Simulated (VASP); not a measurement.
# PrYSe3 (Cmmm) in VASP: a series of runs

PrYSe3 is run at these levels: PBE; tasks: relaxation of cell and atoms.

Everything below comes from runs of VASP 6.6.1. Logs are shortened: lines on timing, memory, paths and dates and some standing lists are left out, and cuts for length are marked.

**1. The cell of the first run**

It takes space group Cmmm (No. 65, orthorhombic). Conventional cell: a = 6.794 Å, b = 8.243 Å, c = 5.655 Å, α = 90.00°, β = 90.00°, γ = 90.00°. Pr (site symmetry mmm) has 4 Se at 2.21 to 2.83 Å within 2.9 Å. Y (site symmetry mmm) has 8 Se at 3.07 to 4.12 Å within 4.2 Å. Se (site symmetry 2mm) has 1 Pr at 2.21 Å and 1 Se at 2.38 Å within 2.9 Å. Se (site symmetry mmm) has 2 Pr at 2.83 Å and 2 Y at 3.40 Å and 4 Se at 3.59 Å within 3.7 Å.

The cell was generated, and may not be a known phase.

**2. Relaxation of cell and atoms, PBE**

INCAR

```
SYSTEM = PrYSe3
PREC = Accurate ; ENCUT = 500
EDIFF = 1E-7 ; ISMEAR = 0
SIGMA = 0.15 ; LREAL = .False.
LASPH = .True. ; NELM = 200
ALGO = Normal ; ISIF = 3
LWAVE = .False. ; LCHARG = .False.
GGA = PE ; IBRION = 2
NSW = 36 ; EDIFFG = -0.08
GGA_COMPAT = .False. ; NELMIN = 4
LMAXMIX = 6
```

KPOINTS

```
Automatic mesh
0
Gamma
  2 2 2
  0 0 0
```

POSCAR

```
PrYSe3
1.0
    3.3971836600     -4.1216894000      0.0000000000
    3.3971836600      4.1216894000      0.0000000000
    0.0000000000      0.0000000000      5.6553759700
Pr Y Se
1 1 3
Direct
    0.5000000000      0.5000000000      0.0000000000
    0.0000000000      0.0000000000      0.5000000000
    0.1753126300      0.1753126300      0.0000000000
    0.8246873700      0.8246873700      0.0000000000
    0.5000000000      0.5000000000      0.5000000000
```

Potentials or basis: VASP PAW PBE potentials, release 64 (Pr_3, Y_sv, Se), 4f in core.

Started as:

```console
$ cat potpaw_PBE.64/Pr_3/POTCAR potpaw_PBE.64/Y_sv/POTCAR potpaw_PBE.64/Se/POTCAR > POTCAR
$ mpirun -np 1 vasp_std > vasp.out
```

OUTCAR:

```text
SYSTEM = PrYSe3
   PREC = Accurate
   ENCUT = 500
   EDIFF = 1E-7
   ISMEAR = 0
   LREAL = .False.
   LASPH = .True.
   NELM = 200
   ISIF = 3
   GGA = PE
   IBRION = 2
   NSW = 36
   EDIFFG = -0.08
   NELMIN = 4

 ion  position               nearest neighbor table
   1  0.500  0.500  0.000-   3 2.21   4 2.21   5 2.83   5 2.83
   2  0.000  0.000  0.500-   3 3.07   4 3.07   3 3.07   4 3.07   5 3.40   5 3.40
   3  0.175  0.175  0.000-   1 2.21   4 2.38   2 3.07   2 3.07
   4  0.825  0.825  0.000-   1 2.21   3 2.38   2 3.07   2 3.07
   5  0.500  0.500  0.500-   1 2.83   1 2.83   2 3.40   2 3.40

  LATTYP: Found a base centered orthorhombic cell.
 ALAT       =     6.7943673200
 B/A-ratio  =     1.2132665798
 C/A-ratio  =     0.8323624119

  Lattice vectors:

 A1 = (   3.3971836600,  -4.1216894000,   0.0000000000)
 A2 = (   3.3971836600,   4.1216894000,   0.0000000000)
 A3 = (   0.0000000000,   0.0000000000,   5.6553759700)

Analysis of symmetry for initial positions (statically):
=====================================================================
 Subroutine PRICEL returns:
 Original cell was already a primitive cell.

 Routine SETGRP: Setting up the symmetry group for a
 base centered orthorhombic supercell.

 Subroutine GETGRP returns: Found  8 space group operations
 (whereof  8 operations were pure point group operations)
 out of a pool of  8 trial point group operations.

The static configuration has the point symmetry D_2h.

Analysis of symmetry for dynamics (positions and initial velocities):
=====================================================================
 Subroutine PRICEL returns:
 Original cell was already a primitive cell.

 Routine SETGRP: Setting up the symmetry group for a
 base centered orthorhombic supercell.

 Subroutine GETGRP returns: Found  8 space group operations
 (whereof  8 operations were pure point group operations)
 out of a pool of  8 trial point group operations.

The dynamic configuration has the point symmetry D_2h.

 Subroutine INISYM returns: Found  8 space group operations
 (whereof  8 operations are pure point group operations),
 and found     1 'primitive' translations

----------------------------------------------------------------------------------------

                                     Primitive cell

  volume of cell :     158.3747

  direct lattice vectors                    reciprocal lattice vectors
     3.397183660 -4.121689400  0.000000000     0.147180739 -0.121309481  0.000000000
     3.397183660  4.121689400  0.000000000     0.147180739  0.121309481  0.000000000
     0.000000000  0.000000000  5.655375970     0.000000000  0.000000000  0.176822904

  length of vectors
     5.341271415  5.341271415  5.655375970     0.190730595  0.190730595  0.176822904

  position of ions in fractional coordinates (direct lattice)
     0.500000000  0.500000000  0.000000000
     0.000000000  0.000000000  0.500000000
     0.175312630  0.175312630  0.000000000
     0.824687370  0.824687370  0.000000000
     0.500000000  0.500000000  0.500000000

  ion indices of the primitive-cell ions
   primitive index   ion index
                 1           1
                 2           2
                 3           3
                 4           4
                 5           5

----------------------------------------------------------------------------------------

 KPOINTS: Automatic mesh

Automatic generation of k-mesh.
 Grid dimensions read from file:
 generate k-points for:    2    2    2

 Generating k-lattice:

  Cartesian coordinates                     Fractional coordinates (reciprocal lattice)
     0.073590369 -0.060654740  0.000000000     0.500000000  0.000000000  0.000000000
     0.073590369  0.060654740  0.000000000     0.000000000  0.500000000  0.000000000
     0.000000000  0.000000000  0.088411452     0.000000000  0.000000000  0.500000000

  Length of vectors
     0.095365297  0.095365297  0.088411452

  Shift w.r.t. Gamma in fractional coordinates (k-lattice)
     0.000000000  0.000000000  0.000000000

 Subroutine IBZKPT returns following result:
 ===========================================

 Found      6 irreducible k-points:

 Following reciprocal coordinates:
            Coordinates               Weight
  0.000000  0.000000  0.000000      1.000000
  0.500000  0.000000  0.000000      2.000000
  0.500000  0.500000  0.000000      1.000000
  0.000000  0.000000  0.500000      1.000000
  0.500000  0.000000  0.500000      2.000000
  0.500000  0.500000  0.500000      1.000000
   k-points           NKPTS =      6   k-points in BZ     NKDIM =      6   number of bands    NBANDS=     24
   number of dos      NEDOS =    301   number of ions     NIONS =      5
   total plane-waves  NPLWV =  67200
   dimension x,y,z NGX =    40 NGY =   40 NGZ =   42
   dimension x,y,z NGXF=    80 NGYF=   80 NGZF=   84
   ions per type =               1   1   3
   NGX,Y,Z   is equivalent  to a cutoff of  12.45, 12.45, 12.35 a.u.
   NGXF,Y,Z  is equivalent  to a cutoff of  24.90, 24.90, 24.69 a.u.
 SYSTEM =  PrYSe3
   PREC   = accura    normal or accurate (medium, high low for compatibility)
   ISTART =      0    job   : 0-new  1-cont  2-samecut
   ICHARG =      2    charge: 1-file 2-atom 10-const
   ISPIN  =      1    spin polarized calculation?
   LNONCOLLINEAR =      F non collinear calculations
   LSORBIT =      F    spin-orbit coupling
   LASPH  =      T    aspherical Exc in radial PAW
   ENCUT  =  500.0 eV  36.75 Ry    6.06 a.u.   9.74  9.74 10.31*2*pi/ulx,y,z
   NELM   =    200;   NELMIN=  4; NELMDL= -5     # of ELM steps
   EDIFF  = 0.1E-06   stopping-criterion for ELM
   LREAL  =      F    real-space projection
   EDIFFG = -.8E-01   stopping-criterion for IOM
   NSW    =     36    number of steps for IOM
   IBRION =      2    ionic relax: 0-MD 1-quasi-New 2-CG
   NFREE  =      1    steps in history (QN), initial steepest desc. (CG)
   ISIF   =      3    stress and relaxation
   ISYM   =      2    0-nonsym 1-usesym 2-fastsym
   POTIM  = 0.5000    time-step for ionic-motion
   TEBEG  =    0.0;   TEEND  =   0.0 temperature during run
   PSTRESS=    0.0 pullay stress
   NELECT =      40.0000    total number of electrons
   NUPDOWN=      -1.0000    fix difference up-down
   EMIN   =  10.00;   EMAX   =-10.00  energy-range for DOS
   EFERMI =   0.00;   METHOD = LEGACY
   ISMEAR =     0;   SIGMA  =   0.15  broadening in eV -4-tet -1-fermi 0-gaus
   EFERMI_NEDOS =   21; number of points for ismear=-14 and -15
   IALGO  =     38    algorithm
   IMIX   =      4    mixing-type and parameters
     AMIX     =   0.40;   BMIX     =  1.00
     AMIX_MAG =   1.60;   BMIX_MAG =  1.00
  volume/ion in A,a.u.               =      31.67       213.75
  Fermi-wavevector in a.u.,A,eV,Ry     =   1.034823  1.955533 14.569928  1.070859
  Thomas-Fermi vector in A             =   2.169137
   LORBIT       =      0    0 simple, 1 ext, 2 COOP (PROOUT), +10 PAW based schemes
   GGA     = PE    functional components
   LHFCALC =     F    Hartree Fock is set to
   AEXX    =    0.0000 exact exchange contribution
   IVDW    =     0    specifies the selected vdW correction
   LEPSILON=     F    determine dielectric tensor
   LRPA    =     F    only Hartree local field effects (RPA)
 conjugate gradient relaxation of ions
 non-spin polarized calculation
 Gauss-broadening in eV      SIGMA  =   0.15
  energy-cutoff  :      500.00
  volume of cell :      158.37
 maximum number of plane-waves:      4032
 NGX is ok and might be reduce to    40
   NGX = 19   NGY = 19   NGZ = 21

--------------------------------------- Ionic step        1  -------------------------------------------

 number of electron      39.9999999 magnetization

 Free energy of the ion-electron system (eV)
  ---------------------------------------------------
  ext. energy  EPLUGINS =         0.00000000
  ---------------------------------------------------
  free energy    TOTEN  =       -20.29734621 eV

  energy without entropy =      -20.27965771  energy(sigma->0) =      -20.28850196

------------------------ aborting loop because EDIFF is reached ----------------------------------------

  FORCE on cell =-STRESS in cart. coord.  units (eV):
  Direction    XX          YY          ZZ          XY          YZ          ZX
  --------------------------------------------------------------------------------------
  -------------------------------------------------------------------------------------
  Total       61.8608200     -4.5532082      2.3472354      0.0000000      0.0000000      0.0000000
  in kB      625.8071041    -46.0619508     23.7455078      0.0000000      0.0000000      0.0000000
  external PRESSURE =     201.1635537 kB  Pullay stress =       0.0000000 kB
[... 98 lines left out ...]
  FREE ENERGIE OF THE ION-ELECTRON SYSTEM (eV)
  ---------------------------------------------------
  free  energy   TOTEN  =       -23.9894356759 eV

  energy  without entropy=      -23.9628809650  energy(sigma->0) =      -23.97615832

 E-fermi :   5.3493     XC(G=0):  -9.7559

 val. band max:        5.3099883348   @ k =   0.0000   0.0000   0.5000
 cond. band min:       5.3841933017   @ k =   0.5000   0.0000   0.0000
 fundamental gap:      0.0742049669
 Fermi energy:         5.3493105620

 k-point     1 :       0.0000    0.0000    0.0000
  band No.  band energies     occupation
      1     -37.8126      2.00000
      2     -30.9337      2.00000
      3     -18.7506      2.00000
      4     -17.9825      2.00000
      5     -17.7770      2.00000
      6     -13.3620      2.00000
[... 151 lines left out ...]
     23       7.2376      0.00000
     24       7.5319      0.00000

[... ionic steps 4 to 26 ...]

--------------------------------------- Ionic step       27  -------------------------------------------

 number of electron      39.9999999 magnetization

------------------------ aborting loop because EDIFF is reached ----------------------------------------

  FORCE on cell =-STRESS in cart. coord.  units (eV):
  Direction    XX          YY          ZZ          XY          YZ          ZX
  --------------------------------------------------------------------------------------
  -------------------------------------------------------------------------------------
  Total        0.6262903     -0.0955877     -0.3101229      0.0000000      0.0000000      0.0000000
  in kB        6.7576634     -1.0313901     -3.3462211      0.0000000      0.0000000      0.0000000
  external PRESSURE =       0.7933507 kB  Pullay stress =       0.0000000 kB
[... 63 lines left out ...]
  energy  without entropy=      -28.7647437323  energy(sigma->0) =      -28.77199001

--------------------------------------- Ionic step       29  -------------------------------------------

 number of electron      39.9999999 magnetization

 Free energy of the ion-electron system (eV)
  ---------------------------------------------------
  ext. energy  EPLUGINS =         0.00000000
  ---------------------------------------------------
  free energy    TOTEN  =       -28.78179362 eV

  energy without entropy =      -28.76740593  energy(sigma->0) =      -28.77459977

 E-fermi :   3.0936     XC(G=0):  -9.0160

 val. band max:        2.9951978356   @ k =   0.5000   0.5000   0.0000
 cond. band min:       3.1894511742   @ k =   0.0000   0.0000   0.5000
 fundamental gap:      0.1942533386
 Fermi energy:         3.0935738479

 k-point     1 :       0.0000    0.0000    0.0000
  band No.  band energies     occupation
      1     -40.6295      2.00000
      2     -33.0923      2.00000
      3     -20.7292      2.00000
      4     -20.5702      2.00000
      5     -20.4279      2.00000
      6     -15.3332      2.00000
[... 183 lines left out ...]
  FREE ENERGIE OF THE ION-ELECTRON SYSTEM (eV)
  ---------------------------------------------------
  free  energy   TOTEN  =       -28.7817936154 eV

  energy  without entropy=      -28.7674059293  energy(sigma->0) =      -28.77459977

 reached required accuracy - stopping structural energy minimisation
```

Wall time 11 min (1 thread of AMD EPYC 7R13 (Zen 3), shared host); peak memory 0.25 GiB.

What came out:

- Free energy: -28.7818 eV
- Relaxed volume: 29.73 Å³/atom
- Relaxed cell: a = 5.519 Å, b = 5.519 Å, c = 5.564 Å, α = 90.00°, β = 90.00°, γ = 61.27°
- Space group after relaxing (to 0.1 Å): Cmmm (No. 65)
- Pressure after relaxing: 0.0 GPa
- Largest force after relaxing: 0.003 eV/Å
- Band gap on the k mesh: zero (bands 20 and 21 overlap by 0.19 eV)

Forces on the atoms (eV/Å):
```
Pr   0.000  0.000  0.000
Y    0.000  0.000  0.000
Se  -0.003  0.000  0.000
Se   0.003  0.000  0.000
Se   0.000  0.000  0.000
```

Stress tensor (GPa, compression positive):
```
 0.14  0.00  0.00
 0.00 -0.09  0.00
 0.00  0.00  0.05
```

Final structure:
```xyz
5
Lattice="4.7491 -2.8123 0.0000 4.7491 2.8123 0.0000 0.0000 0.0000 5.5644" Properties=species:S:1:pos:R:3 pbc="T T T"
Pr    4.7491    0.0000    0.0000
Y     0.0000    0.0000    2.7822
Se    1.4583    0.0000    0.0000
Se    8.0399    0.0000    0.0000
Se    4.7491    0.0000    2.7822
```

Levels at points of the mesh, in eV from the Fermi level:
| k point | band 17 | band 18 | band 19 | band 20 | band 21 | band 22 | band 23 | band 24 |
| --- | --- | --- | --- | --- | --- | --- | --- | --- |
| (0.00, 0.00, 0.00) | -1.92 | -1.37 | -0.68 | -0.27 | 0.52 | 0.75 | 1.38 | 1.77 |
| (0.50, 0.00, 0.00) | -2.48 | -2.02 | -0.67 | -0.58 | 1.42 | 1.64 | 2.45 | 2.48 |
| (0.50, 0.50, 0.00) | -2.23 | -1.52 | -1.09 | -0.43 | -0.10 | 1.92 | 1.94 | 2.22 |
| (0.00, 0.00, 0.50) | -2.57 | -1.33 | -1.17 | 0.10 | 0.85 | 1.00 | 2.22 | 2.51 |
| (0.50, 0.00, 0.50) | -2.62 | -1.88 | -0.72 | -0.68 | 1.54 | 2.20 | 2.40 | 2.64 |
| (0.50, 0.50, 0.50) | -3.07 | -1.09 | -0.93 | -0.35 | 1.52 | 1.65 | 1.92 | 2.07 |

Caveat: the k points lie up to 0.65 Å⁻¹ apart in the final cell; spin-orbit coupling is left out, which moves the levels of the heavy elements; the 4f electrons are frozen in the core, so they carry no moment and show no levels; the run has no spin polarisation.

**3. Relaxation of cell and atoms, PBE**

This run uses another cell than the first one, of 27.46 Å³/atom.

INCAR

```
PREC = Accurate
ENCUT = 500
EDIFF = 1E-7
ISMEAR = 0
SIGMA = 0.15
LREAL = False
LASPH = True
NELM = 200
ALGO = Normal
ISIF = 3
LWAVE = False
LCHARG = False
GGA = PE
IBRION = 2
NSW = 36
EDIFFG = -0.08
GGA_COMPAT = False
NELMIN = 4
LMAXMIX = 6
```

KPOINTS

```
Automatic mesh
0
Gamma
  3 3 2
```

POSCAR

```
PrYSe3
1.0
    2.7583573500     -4.1568681400      0.0000000000
    2.7583573500      4.1568681400      0.0000000000
    0.0000000000      0.0000000000      5.9862741800
Pr Y Se
1 1 3
Direct
    0.0000000000      0.0000000000      0.5000000000
    0.5000000000      0.5000000000      0.5000000000
    0.0000000000      0.5000000000      0.0000000000
    0.5000000000      0.0000000000      0.0000000000
    0.0000000000      0.0000000000      0.0000000000
```

Potentials or basis: VASP PAW PBE potentials, release 64 (Pr_3, Y_sv, Se), 4f in core.

Started as:

```console
$ cat potpaw_PBE.64/Pr_3/POTCAR potpaw_PBE.64/Y_sv/POTCAR potpaw_PBE.64/Se/POTCAR > POTCAR
$ mpirun -np 1 vasp_std > vasp.out
```

It took 5.3 min on 1 thread of AMD EPYC 7R13 (Zen 3), shared host; peak memory 0.23 GiB.

The run converged. Its results:

```yaml
Free_energy: -21.8680 eV
Relaxed_volume: 31.45 Å³/atom
Relaxed_cell: a = 5.362 Å, b = 5.362 Å, c = 5.469 Å, α = 90.00°, β = 90.00°, γ = 90.19°
Space_group_after_relaxing_to_0.1_Å: P4/mmm (No. 123)
Energy_gained_by_relaxing: 641.1 meV/atom
Ionic_steps: 11
Pressure_after_relaxing: 0.0 GPa
Band_gap_on_the_k_mesh: zero (bands 20 and 21 overlap by 0.96 eV)
```

Stress tensor (GPa, compression positive):
```
 0.08  0.00  0.00
 0.00  0.01  0.00
 0.00  0.00 -0.04
```

The path:
```csv
step,energy change (eV),largest force (eV/Å),pressure (GPa),volume (Å³)
1,0.0000,0.0000,8.23,137.28
2,-2.2876,0.0000,-0.93,165.49
3,-2.5567,0.0000,-3.72,178.83
4,-2.9869,0.0000,0.94,162.55
5,-3.0149,0.0000,-0.25,165.36
6,-3.1143,0.0000,-0.15,162.31
7,-3.1957,0.0000,0.20,157.89
8,-3.2030,0.0000,0.43,155.71
9,-3.2034,0.0000,0.39,156.07
10,-3.2026,0.0000,-0.41,158.64
11,-3.2053,0.0000,0.02,157.23
```

Final structure:
```
CELL_PARAMETERS angstrom
3.78528 -3.79767 0.00000
3.78528 3.79767 0.00000
0.00000 0.00000 5.46887
ATOMIC_POSITIONS crystal
Pr 0.00000 0.00000 0.50000
Y 0.50000 0.50000 0.50000
Se 0.00000 0.50000 0.00000
Se 0.50000 0.00000 0.00000
Se 0.00000 0.00000 0.00000
```

Levels at points of the mesh, in eV from the Fermi level:
```tsv
k point	band 16	band 17	band 18	band 19	band 20	band 21	band 22	band 23	band 24
(0.00, 0.00, 0.00)	-2.11	-1.84	-1.80	-0.96	-0.64	-0.51	0.02	0.03	0.63
(0.00, 0.00, 0.50)	-3.12	-2.00	-1.97	-0.40	0.44	1.22	1.77	1.78	2.59
```

Caveat: the k points lie up to 0.57 Å⁻¹ apart in the final cell, too coarse for converged energies and pressures of a metal; spin-orbit coupling is left out, which moves the levels of the heavy elements; the 4f electrons are frozen in the core, so they carry no moment and show no levels; the run has no spin polarisation.

The gap in the log of VASP goes by the Fermi energy; the results here count the filled bands.